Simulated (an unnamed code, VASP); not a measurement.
Si63W in VASP and in the unnamed code

```xyz
64
Lattice="6.6509 6.6509 3.8448 -9.9763 3.3254 1.9224 3.3254 -9.9763 9.6119" Properties=species:S:1:pos:R:3 pbc="T T T"
W    -5.6174   -5.5503   11.6691
Si   -2.1661   -2.1589    9.5964
Si   -5.4891    1.1915    3.8554
Si    1.1923    1.1837    7.6716
Si    4.5835    4.5702    5.7253
Si    1.2084   -5.4976   11.5092
Si    4.4826   -2.1263    9.5728
Si   -2.1394   -2.1355    5.7502
Si    1.2192    1.2383    3.8013
Si    1.1831   -5.4569    7.6743
Si   -2.1291    4.4883    9.6118
Si   -2.0724   -2.0907   13.4858
Si    1.1793    1.1670   11.5302
Si   -5.4670    1.1925    7.6798
Si   -2.1011    4.5002    5.7587
Si    4.5067   -2.1025   13.4526
Si   -4.5839    2.1834    1.9652
Si    2.1657   -4.5455    9.6208
Si    5.4509   -1.1719    7.6875
Si   -1.1763   -1.1728    3.8634
Si    2.2116    2.2275    1.9277
Si    2.1331   -4.5071    5.7699
Si   -1.1593    5.4150    7.7168
Si   -1.2059   -1.2075   11.5253
Si    2.1330    2.1251    9.6214
Si   -4.5163    2.1462    5.7805
Si   -1.1457    5.3998    3.8319
Si   -4.5778   -4.5673    9.6976
Si   -1.2070   -1.2022    7.6974
Si    5.3904   -1.1602   11.5127
Si    2.1688    2.1698    5.7866
Si    5.5588    5.5583    3.8253
Si    1.9396   -8.7202    9.5885
Si   -4.5356   -2.1641    9.6099
Si   -1.1900    1.1797    7.6845
Si   -7.8589    1.1383    3.8863
Si   -1.1703   -5.4224   11.5361
Si   -4.5158   -2.1393    5.7698
Si    2.1977    4.5515    5.7670
Si    2.1082   -2.1643    9.5901
Si    5.4693    1.2074    7.6806
Si   -1.1693    1.1993    3.8411
Si    5.5313   -5.3795   11.5535
Si   -1.2033   -5.4415    7.6926
Si    2.1312   -2.1264    5.7538
Si   -1.1990    1.1685   11.5171
Si   -4.4863    4.5279    5.7737
Si    2.1318   -2.2058   13.3941
Si   -2.1769   -4.5332    9.6230
Si    1.1737   -1.1998    7.6803
Si    4.5541    2.1818    5.7621
Si   -2.2189    2.1043    1.9620
Si    4.5441   -4.5036    9.6132
Si    1.1942   -1.1523    3.8481
Si   -2.0520    8.6641    5.7468
Si   -2.1453    2.1129    9.6084
Si    1.2167    5.4638    7.6929
Si   -5.3908    5.5193    3.8629
Si    1.1727   -1.2114   11.5110
Si   -5.4671   -1.1941    7.6947
Si   -2.1332    2.1239    5.7656
Si    4.5168    2.1410    9.6085
Si    1.2327    5.4943    3.8628
Si    7.7596   -1.1773   11.4651
```

Alike in both runs: task single point; functional PBE; k mesh 1 × 1 × 1; occupations gaussian, width 0.05 eV; collinear spin.

```csv
,VASP,unnamed code
version,VASP 6.6.1,unnamed code
potentials or method,"VASP PAW PBE potentials, release 64 (W_sv, Si)","scalar-relativistic, plane waves, PAW"
plane-wave cutoff (eV),520,420
valence electrons in the cell,266,266
```

The unnamed code gave:

| Item | Value |
| --- | --- |
| gap on the k mesh at the Fermi level (eV) | 0.67 |
| rms of the force components (eV/Å) | 0.006 |
| net moment per atom (μB) | 0.03 |
| size of the moment on the site where the two differ most (μB) | 0.87 |

**Question.** Which values does VASP return?

**Answer.** gap on the k mesh at the Fermi level (eV): 0.67; rms of the force components (eV/Å): 0.006; net moment per atom (μB): 0.03; size of the moment on the site where the two differ most (μB): 1.15.

Site moments also hang on the region over which each program counts them. Atom by atom the forces differ by 0.002 eV/Å (rms over components). The functional is the same, so the differences come from potentials, cutoffs and numerics. The unnamed code's warnings: moment headroom below auto, stability check not made.

Spin-orbit coupling is off throughout.

Cost of the runs:

- unnamed code: 16 s of wall time on 4 threads of an AMD EPYC 7R43 (Zen 3), started by `dft run input.yaml --threads 4 --pin off --max-ram 10240MiB --backend cpu --events-out ev --progress --plain --runs-dir out`.

Each run was timed once on a host shared with other jobs, which can slow it. A run may also have computed things that aren't shown. The unnamed code was a development build.
